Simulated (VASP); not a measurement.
# Zr (P6_3/mmc) in VASP: a series of runs, part 2 of 2

VASP 6.6.1. The steps go on from the part before.

## (3) Electric field gradients, LDA (zz strain of +1 %)

Input file INCAR:

```
ALGO = Normal
EDIFF = 1E-8
ENCUT = 400
GGA = CA
GGA_COMPAT = False
ISIF = 2
ISMEAR = -1
LASPH = True
LCHARG = False
LEFG = True
LREAL = False
LWAVE = False
NBANDS = 19
NELM = 120
PREC = Accurate
SIGMA = 0.03
```

Input file KPOINTS:

```
k-points
0
Gamma
  13 13 7
```

Input file POSCAR:

```
Zr
1.0
    3.2319982225      0.0000000000      0.0000000000
   -1.6159991112      2.7989925656      0.0000000000
    0.0000000000      0.0000000000      5.1984700000
Zr
2
Direct
    0.3333333333      0.6666666667      0.2500000000
    0.6666666667      0.3333333333      0.7500000000
```

Potentials or basis: VASP PAW LDA potentials, release 64 (Zr_sv).

Launch:

```bash
$ cat potpaw_LDA.64/Zr_sv/POTCAR > POTCAR
$ mpirun -np 1 vasp_std > vasp.out
```

OUTCAR:

```text
EDIFF = 1E-8
   ENCUT = 400
   GGA = CA
   ISIF = 2
   ISMEAR = -1
   LASPH = True
   LREAL = False
   NELM = 120
   PREC = Accurate

 ion  position               nearest neighbor table
   1  0.333  0.667  0.250-   2 3.20   2 3.20   2 3.20   2 3.20   2 3.20   2 3.20
   2  0.667  0.333  0.750-   1 3.20   1 3.20   1 3.20   1 3.20   1 3.20   1 3.20

  LATTYP: Found a hexagonal cell.
 ALAT       =     3.2319982225
 C/A-ratio  =     1.6084383846

  Lattice vectors:

 A1 = (   3.2319982225,   0.0000000000,   0.0000000000)
[... 743 lines left out ...]
  ---------------------------------------------------
  free  energy   TOTEN  =       -18.5080039807 eV

  energy  without entropy=      -18.5009302732  energy(sigma->0) =      -18.50446713

 Electric field gradients (V/A^2)
---------------------------------------------------------------------
 ion       V_xx      V_yy      V_zz      V_xy      V_xz      V_yz
---------------------------------------------------------------------
   1     -17.070   -17.070    34.139     0.000     0.000    -0.000
   2     -17.070   -17.070    34.139     0.000    -0.000     0.000
---------------------------------------------------------------------

 Electric field gradients after diagonalization (V/A^2)
 (convention: |V_zz| > |V_xx| > |V_yy|)
----------------------------------------------------------------------
 ion       V_xx      V_yy      V_zz     asymmetry (V_yy - V_xx)/ V_zz
----------------------------------------------------------------------
   1     -17.070   -17.070    34.139       0.000
   2     -17.070   -17.070    34.139       0.000
----------------------------------------------------------------------

           NMR quadrupolar parameters

 Cq : quadrupolar parameter    Cq=e*Q*V_zz/h
 eta: asymmetry parameters     (V_yy - V_xx)/ V_zz
 Q  : nuclear electric quadrupole moment in mb (millibarn)
----------------------------------------------------------------------
 ion       Cq(MHz)       eta       Q (mb)
----------------------------------------------------------------------
   1       0.083       0.000       1.000
   2       0.083       0.000       1.000
----------------------------------------------------------------------
```

OSZICAR:

```text
N       E                     dE             d eps       ncg     rms          rms(c)
DAV:   1     0.179760282721E+03    0.17976E+03   -0.11676E+04  3208   0.103E+03
DAV:   2    -0.477787299802E+01   -0.18454E+03   -0.18121E+03  3749   0.330E+02
DAV:   3    -0.190068532539E+02   -0.14229E+02   -0.14138E+02  5752   0.629E+01
DAV:   4    -0.193077433889E+02   -0.30089E+00   -0.30063E+00  3805   0.967E+00
DAV:   5    -0.193156181348E+02   -0.78747E-02   -0.78729E-02  4595   0.111E+00    0.142E+01
DAV:   6    -0.186443034128E+02    0.67131E+00   -0.99889E-01  3474   0.714E+00    0.550E+00
DAV:   7    -0.185068686365E+02    0.13743E+00   -0.59636E-01  4620   0.469E+00    0.108E+00
DAV:   8    -0.185078161920E+02   -0.94756E-03   -0.27699E-02  4351   0.133E+00    0.244E-01
DAV:   9    -0.185080090627E+02   -0.19287E-03   -0.13383E-03  4134   0.293E-01    0.261E-02
DAV:  10    -0.185080024638E+02    0.65989E-05   -0.44481E-05  4515   0.385E-02    0.200E-02
DAV:  11    -0.185080040326E+02   -0.15688E-05   -0.54001E-06  3662   0.245E-02    0.140E-03
DAV:  12    -0.185080039826E+02    0.49939E-07   -0.25067E-07  4228   0.345E-03    0.112E-03
DAV:  13    -0.185080039807E+02    0.19140E-08   -0.18358E-08  2831   0.691E-04
   1 F= -.18508004E+02 E0= -.18504467E+02  d E =-.707371E-02
```

stdout:

```text
POSCAR found type information on POSCAR Zr
 POSCAR found :  1 types and       2 ions
 scaLAPACK will be used
 LDA part: xc-table for (Slater(with rela. corr.)+CA(PZ))
 , standard interpolation
 POSCAR, INCAR and KPOINTS ok, starting setup
 FFT: planning ... GRIDC
 FFT: planning ... GRID_SOFT
 FFT: planning ... GRID
 WAVECAR not read
 entering main loop
ion   1

ion   2
```

It took 43 s on 1 thread of Intel Xeon (Emerald Rapids), shared host; peak memory 0.16 GiB.

What came out:

```
Free energy                             : -18.5080 eV
Pressure                                : -7.1 GPa
Band gap on the k mesh                  : zero (bands 12 and 13 overlap by 1.05 eV)
Largest electric field gradient by atom : Zr +34.1 V/Å²
```

Electric field gradients, principal values (V/Å²):
| atom | least | middle | greatest (by size) |
| --- | --- | --- | --- |
| 1 Zr | -17.070 | -17.070 | 34.139 |
| 2 Zr | -17.070 | -17.070 | 34.139 |

Caveat: the cell differs from its parent crystal (zz strain of +1 %); the cell stands under tension; without QUAD_EFG the Cq values of the log hold for a quadrupole moment of 1 mb, not for the nuclei.
